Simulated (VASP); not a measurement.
# CaBr (P-6m2) in VASP: settings compared, part 3 of 3

VASP 6.6.1. Earlier steps stand in the parts before.

**5. Single point, PBE**

Contents of INCAR:

```
SYSTEM = CaBr
PREC = Accurate
ENCUT = 500
EDIFF = 1E-6
ISMEAR = 0
SIGMA = 0.1
LREAL = .False.
LASPH = .True.
NELM = 120
ALGO = Normal
ISIF = 2
LWAVE = .False.
LCHARG = .True.
GGA = PE
LELF = .True.
LVHAR = .True.
NBANDS = 16
GGA_COMPAT = .False.
```

Contents of KPOINTS:

```
regular mesh
0
Gamma
  6 6 4
  0 0 0
```

Contents of POSCAR:

```
CaBr
1.0
    3.9170223818      0.0000000000      0.0000000000
   -1.9585111909      3.3922408898      0.0000000000
    0.0000000000      0.0000000000      4.3410340000
Ca Br
1 1
Direct
    0.8810000000      0.7570000000      0.3360000000
    1.2143333333      1.4236666667      0.8360000000
```

Potentials or basis: VASP PAW PBE potentials, release 64 (Ca_sv, Br).

Started as:

```sh
> cat potpaw_PBE.64/Ca_sv/POTCAR potpaw_PBE.64/Br/POTCAR > POTCAR
> mpirun -np 1 vasp_std > vasp.out
```

OUTCAR:

```text
SYSTEM = CaBr
   PREC = Accurate
   ENCUT = 500
   EDIFF = 1E-6
   ISMEAR = 0
   LREAL = .False.
   LASPH = .True.
   NELM = 120
   ISIF = 2
   GGA = PE

 ion  position               nearest neighbor table
   1  0.881  0.757  0.336-
   2  0.214  0.424  0.836-

  LATTYP: Found a hexagonal cell.
 ALAT       =     3.9170223818
 C/A-ratio  =     1.1082484543

  Lattice vectors:

 A1 = (   3.9170223818,   0.0000000000,   0.0000000000)
 A2 = (  -1.9585111909,   3.3922408898,   0.0000000000)
 A3 = (   0.0000000000,   0.0000000000,   4.3410340000)

Analysis of symmetry for initial positions (statically):
=====================================================================
 Subroutine PRICEL returns:
 Original cell was already a primitive cell.

 Routine SETGRP: Setting up the symmetry group for a
 hexagonal supercell.

 Subroutine GETGRP returns: Found 12 space group operations
 (whereof  1 operations were pure point group operations)
 out of a pool of 24 trial point group operations.

The static configuration has the point symmetry C_1 .
 The point group associated with its full space group is D_3h.

Analysis of symmetry for dynamics (positions and initial velocities):
=====================================================================
 Subroutine PRICEL returns:
 Original cell was already a primitive cell.

 Routine SETGRP: Setting up the symmetry group for a
 hexagonal supercell.

 Subroutine GETGRP returns: Found 12 space group operations
 (whereof  1 operations were pure point group operations)
 out of a pool of 24 trial point group operations.

The dynamic configuration has the point symmetry C_1 .
 The point group associated with its full space group is D_3h.

 Subroutine INISYM returns: Found 12 space group operations
 (whereof  1 operations are pure point group operations),
 and found     1 'primitive' translations

----------------------------------------------------------------------------------------

                                     Primitive cell

  volume of cell :      57.6814

  direct lattice vectors                    reciprocal lattice vectors
     3.917022382  0.000000000  0.000000000     0.255295963  0.147395193  0.000000000
    -1.958511191  3.392240890  0.000000000     0.000000000  0.294790386  0.000000000
     0.000000000  0.000000000  4.341034000     0.000000000  0.000000000  0.230359864

  length of vectors
     3.917022382  3.917022382  4.341034000     0.294790386  0.294790386  0.230359864

  position of ions in fractional coordinates (direct lattice)
     0.881000000  0.757000000  0.336000000
     0.214333333  0.423666667  0.836000000

  ion indices of the primitive-cell ions
   primitive index   ion index
                 1           1
                 2           2

----------------------------------------------------------------------------------------

 KPOINTS: regular mesh

Automatic generation of k-mesh.
 Grid dimensions read from file:
 generate k-points for:    6    6    4

 Generating k-lattice:

  Cartesian coordinates                     Fractional coordinates (reciprocal lattice)
     0.042549327  0.024565865  0.000000000     0.166666667  0.000000000  0.000000000
     0.000000000  0.049131731  0.000000000     0.000000000  0.166666667  0.000000000
     0.000000000  0.000000000  0.057589966     0.000000000  0.000000000  0.250000000

  Length of vectors
     0.049131731  0.049131731  0.057589966

  Shift w.r.t. Gamma in fractional coordinates (k-lattice)
     0.000000000  0.000000000  0.000000000

 Subroutine IBZKPT returns following result:
 ===========================================

 Found     21 irreducible k-points:

 Following reciprocal coordinates:
            Coordinates               Weight
  0.000000  0.000000  0.000000      1.000000
  0.166667 -0.000000  0.000000      6.000000
  0.333333  0.000000  0.000000      6.000000
  0.500000  0.000000  0.000000      3.000000
  0.166667  0.166667  0.000000      6.000000
  0.333333  0.166667  0.000000     12.000000
[... 13 lines left out ...]
  0.333333  0.166667  0.500000     12.000000
  0.333333  0.333333  0.500000      2.000000
   k-points           NKPTS =     21   k-points in BZ     NKDIM =     21   number of bands    NBANDS=     16
   number of dos      NEDOS =    301   number of ions     NIONS =      2
   total plane-waves  NPLWV =  28800
   dimension x,y,z NGX =    30 NGY =   30 NGZ =   32
   dimension x,y,z NGXF=    60 NGYF=   60 NGZF=   64
   ions per type =               1   1
   NGX,Y,Z   is equivalent  to a cutoff of  12.73, 12.73, 12.25 a.u.
   NGXF,Y,Z  is equivalent  to a cutoff of  25.47, 25.47, 24.51 a.u.
 SYSTEM =  CaBr
   PREC   = accura    normal or accurate (medium, high low for compatibility)
   ISTART =      0    job   : 0-new  1-cont  2-samecut
   ICHARG =      2    charge: 1-file 2-atom 10-const
   ISPIN  =      1    spin polarized calculation?
   LNONCOLLINEAR =      F non collinear calculations
   LSORBIT =      F    spin-orbit coupling
   LASPH  =      T    aspherical Exc in radial PAW
   ENCUT  =  500.0 eV  36.75 Ry    6.06 a.u.   7.14  7.14  7.91*2*pi/ulx,y,z
   NELM   =    120;   NELMIN=  2; NELMDL= -5     # of ELM steps
   EDIFF  = 0.1E-05   stopping-criterion for ELM
   LREAL  =      F    real-space projection
   EDIFFG = 0.1E-04   stopping-criterion for IOM
   NSW    =      0    number of steps for IOM
   IBRION =     -1    ionic relax: 0-MD 1-quasi-New 2-CG
   NFREE  =      0    steps in history (QN), initial steepest desc. (CG)
   ISIF   =      2    stress and relaxation
   ISYM   =      2    0-nonsym 1-usesym 2-fastsym
   POTIM  = 0.5000    time-step for ionic-motion
   TEBEG  =    0.0;   TEEND  =   0.0 temperature during run
   PSTRESS=    0.0 pullay stress
   NELECT =      17.0000    total number of electrons
   NUPDOWN=      -1.0000    fix difference up-down
   EMIN   =  10.00;   EMAX   =-10.00  energy-range for DOS
   EFERMI =   0.00;   METHOD = LEGACY
   ISMEAR =     0;   SIGMA  =   0.10  broadening in eV -4-tet -1-fermi 0-gaus
   EFERMI_NEDOS =   21; number of points for ismear=-14 and -15
   IALGO  =     38    algorithm
   IMIX   =      4    mixing-type and parameters
     AMIX     =   0.40;   BMIX     =  1.00
     AMIX_MAG =   1.60;   BMIX_MAG =  1.00
  volume/ion in A,a.u.               =      28.84       194.63
  Fermi-wavevector in a.u.,A,eV,Ry     =   1.089463  2.058787 16.149159  1.186930
  Thomas-Fermi vector in A             =   2.225667
   LORBIT       =      0    0 simple, 1 ext, 2 COOP (PROOUT), +10 PAW based schemes
   GGA     = PE    functional components
   LHFCALC =     F    Hartree Fock is set to
   AEXX    =    0.0000 exact exchange contribution
   IVDW    =     0    specifies the selected vdW correction
   LEPSILON=     F    determine dielectric tensor
   LRPA    =     F    only Hartree local field effects (RPA)
 non-spin polarized calculation
 Gauss-broadening in eV      SIGMA  =   0.10
  energy-cutoff  :      500.00
  volume of cell :       57.68
 maximum number of plane-waves:      1488
 NGX is ok and might be reduce to    30

 number of electron      17.0000000 magnetization

 Free energy of the ion-electron system (eV)
  ---------------------------------------------------
  ext. energy  EPLUGINS =         0.00000000
  ---------------------------------------------------
  free energy    TOTEN  =        -6.04143326 eV

  energy without entropy =       -6.02661348  energy(sigma->0) =       -6.03402337

 E-fermi :   4.6463     XC(G=0):  -8.8087

 val. band max:        4.6117777845   @ k =   0.5000   0.0000   0.2500
 cond. band min:       4.6996484518   @ k =   0.1667   0.1667   0.2500
 fundamental gap:      0.0878706673
 Fermi energy:         4.6462741717

 k-point     1 :       0.0000    0.0000    0.0000
  band No.  band energies     occupation
      1     -37.7413      2.00000
      2     -18.8063      2.00000
      3     -18.6909      2.00000
      4     -18.6909      2.00000
      5     -12.9551      2.00000
      6      -0.8936      2.00000
[... 8 lines left out ...]
     15      10.6300      0.00000
     16      11.2559      0.00000
[... 362 lines left out ...]
 k-point    21 :       0.3333    0.3333    0.5000
  band No.  band energies     occupation
      1     -37.7292      2.00000
      2     -18.8156      2.00000
      3     -18.7724      2.00000
      4     -18.7640      2.00000
      5     -12.5451      2.00000
      6      -1.5349      2.00000
[... 8 lines left out ...]
     15       8.9611      0.00000
     16      10.6304      0.00000

------------------------ aborting loop because EDIFF is reached ----------------------------------------

  FORCE on cell =-STRESS in cart. coord.  units (eV):
  Direction    XX          YY          ZZ          XY          YZ          ZX
  --------------------------------------------------------------------------------------
  -------------------------------------------------------------------------------------
  Total        0.0731145      0.0731145      0.3906416      0.0000000     -0.0000000      0.0000000
  in kB        2.0308502      2.0308502     10.8505841      0.0000000     -0.0000000      0.0000000
  external PRESSURE =       4.9707615 kB  Pullay stress =       0.0000000 kB

 VOLUME and BASIS-vectors are now :
 -----------------------------------------------------------------------------
  energy-cutoff  :      500.00
  volume of cell :       57.68
      direct lattice vectors                 reciprocal lattice vectors
     3.917022382  0.000000000  0.000000000     0.255295963  0.147395193  0.000000000
    -1.958511191  3.392240890  0.000000000     0.000000000  0.294790386  0.000000000
     0.000000000  0.000000000  4.341034000     0.000000000  0.000000000  0.230359864

 POSITION                                       TOTAL-FORCE (eV/Angst)
 -----------------------------------------------------------------------------------
      1.96830      2.56793      1.45859         0.000000     -0.000000      0.000000
      0.00979      1.43718      3.62910        -0.000000      0.000000      0.000000
 -----------------------------------------------------------------------------------
    total drift:                                0.000003      0.000001      0.000001

  FREE ENERGIE OF THE ION-ELECTRON SYSTEM (eV)
  ---------------------------------------------------
  free  energy   TOTEN  =        -6.0414332641 eV

  energy  without entropy=       -6.0266134823  energy(sigma->0) =       -6.03402337
```

OSZICAR:

```text
N       E                     dE             d eps       ncg     rms          rms(c)
DAV:   1     0.123708066747E+03    0.12371E+03   -0.75486E+03   672   0.903E+02
DAV:   2     0.146238331703E+01   -0.12225E+03   -0.11771E+03   832   0.251E+02
DAV:   3    -0.598558906959E+01   -0.74480E+01   -0.73881E+01  1232   0.528E+01
DAV:   4    -0.607169753892E+01   -0.86108E-01   -0.86052E-01   792   0.552E+00
DAV:   5    -0.607305299289E+01   -0.13555E-02   -0.13554E-02  1008   0.574E-01    0.467E+00
DAV:   6    -0.603984069180E+01    0.33212E-01   -0.61514E-02   808   0.198E+00    0.297E+00
DAV:   7    -0.604247776754E+01   -0.26371E-02   -0.77143E-02   864   0.233E+00    0.223E-01
DAV:   8    -0.604126218287E+01    0.12156E-02   -0.74446E-03   784   0.741E-01    0.645E-02
DAV:   9    -0.604141138798E+01   -0.14921E-03   -0.44884E-04   904   0.152E-01    0.339E-02
DAV:  10    -0.604142374873E+01   -0.12361E-04   -0.28334E-05   752   0.458E-02    0.104E-02
DAV:  11    -0.604143343681E+01   -0.96881E-05   -0.15629E-05   752   0.262E-02    0.124E-03
DAV:  12    -0.604143326412E+01    0.17268E-06   -0.11452E-07   680   0.271E-03
   1 F= -.60414333E+01 E0= -.60340234E+01  d E =-.148198E-01
```

It took 36 s on 1 thread of Intel Xeon 8481C, shared host; peak memory 0.17 GiB.

Results:

```
Free energy            : -6.0414 eV
Pressure               : 0.5 GPa
Band gap on the k mesh : zero (an odd number of electrons rules out a gap without spin polarisation)
```

Caveat: the k points lie up to 0.36 Å⁻¹ apart, too coarse for converged energies and pressures of a metal; an odd number of electrons without spin polarisation forces a metal; a magnetic or distorted state may lie lower.

**6. Single point, LDA**

Contents of INCAR:

```
SYSTEM = CaBr
  ALGO = Normal
  EDIFF = 1E-6
  ENCUT = 500
  GGA_COMPAT = .FALSE.
  ISIF = 2
  ISMEAR = 0
  LASPH = .TRUE.
  LCHARG = .FALSE.
  LREAL = .FALSE.
  LWAVE = .FALSE.
  NBANDS = 16
  NELM = 120
  PREC = Accurate
  SIGMA = 0.1
```

Contents of KPOINTS:

```
k-points
0
G
  6 6 4
  0 0 0
```

Contents of POSCAR:

```
CaBr
1.0
    3.9170223818      0.0000000000      0.0000000000
   -1.9585111909      3.3922408898      0.0000000000
    0.0000000000      0.0000000000      4.3410340000
Ca Br
1 1
Direct
    0.0000000000      0.0000000000      0.0000000000
    0.3333333333      0.6666666667      0.5000000000
```

Potentials or basis: VASP PAW LDA potentials, release 64 (Ca_sv, Br).

Started as:

```sh
> cat potpaw_LDA.64/Ca_sv/POTCAR potpaw_LDA.64/Br/POTCAR > POTCAR
> mpirun -np 1 vasp_std > vasp.out
```

It took 26 s on 1 thread of Intel Xeon 8481C, shared host; peak memory 0.16 GiB.

Results (log left out):

* Free energy: -6.9981 eV
* Pressure: -3.0 GPa
* Band gap on the k mesh: zero (an odd number of electrons rules out a gap without spin polarisation)

Stress tensor (GPa, compression positive):
```
-3.09  0.00  0.00
 0.00 -3.09  0.00
 0.00  0.00 -2.95
```

Levels at points of the mesh, in eV from the Fermi level:
| k point | band 5 | band 6 | band 7 | band 8 | band 9 | band 10 | band 11 | band 12 | band 13 | band 14 |
| --- | --- | --- | --- | --- | --- | --- | --- | --- | --- | --- |
| (0.00, 0.00, 0.00) | -17.55 | -5.48 | -4.50 | -4.50 | -1.85 | 0.39 | 2.27 | 2.27 | 2.73 | 2.73 |
| (0.50, 0.00, 0.00) | -17.17 | -6.87 | -5.43 | -4.88 | -0.13 | 1.15 | 2.21 | 2.35 | 2.88 | 3.55 |
| (0.00, 0.00, 0.50) | -17.34 | -7.06 | -4.42 | -4.42 | 1.00 | 1.58 | 1.58 | 1.90 | 2.43 | 2.43 |
| (0.50, 0.00, 0.50) | -17.16 | -6.48 | -6.17 | -5.04 | -0.32 | 1.64 | 2.67 | 3.47 | 3.51 | 4.07 |

Caveat: the k points lie up to 0.36 Å⁻¹ apart, too coarse for converged energies and pressures of a metal; an odd number of electrons without spin polarisation forces a metal; a magnetic or distorted state may lie lower.

**7. The runs side by side**

| level | potentials or basis | smearing | gap on the mesh (eV) | pressure (GPa) |
| --- | --- | --- | --- | --- |
| PBE | VASP PAW PBE potentials, release 64 (Ca_sv, Br) | gaussian 0.1 eV | none | 0.5 |
| PBEsol | VASP PAW PBE potentials, release 64 (Ca_sv, Br) | gaussian 0.1 eV | none | -1.4 |
| PBE | VASP PAW PBE potentials, release 64 (Ca_sv, Br) | fermi-dirac 0.013 eV | none | 0.4 |
| LDA | VASP PAW LDA potentials, release 64 (Ca_sv, Br) | gaussian 0.1 eV | none | -3.0 |

Alike in all rows: task single point; no spin polarisation; cell as given; k mesh 6 × 6 × 4; cutoff (eV) 500.

Caveats: all runs use coarse meshes; an odd number of electrons without spin polarisation forces a metal; a magnetic or distorted state may lie lower; the PAW data sets were made with another functional, which shifts forces and pressure a little (at least some runs).

Absolute energies hang on the potentials; compare differences alone.

The gap in the log of VASP goes by the Fermi energy; the results here count the filled bands.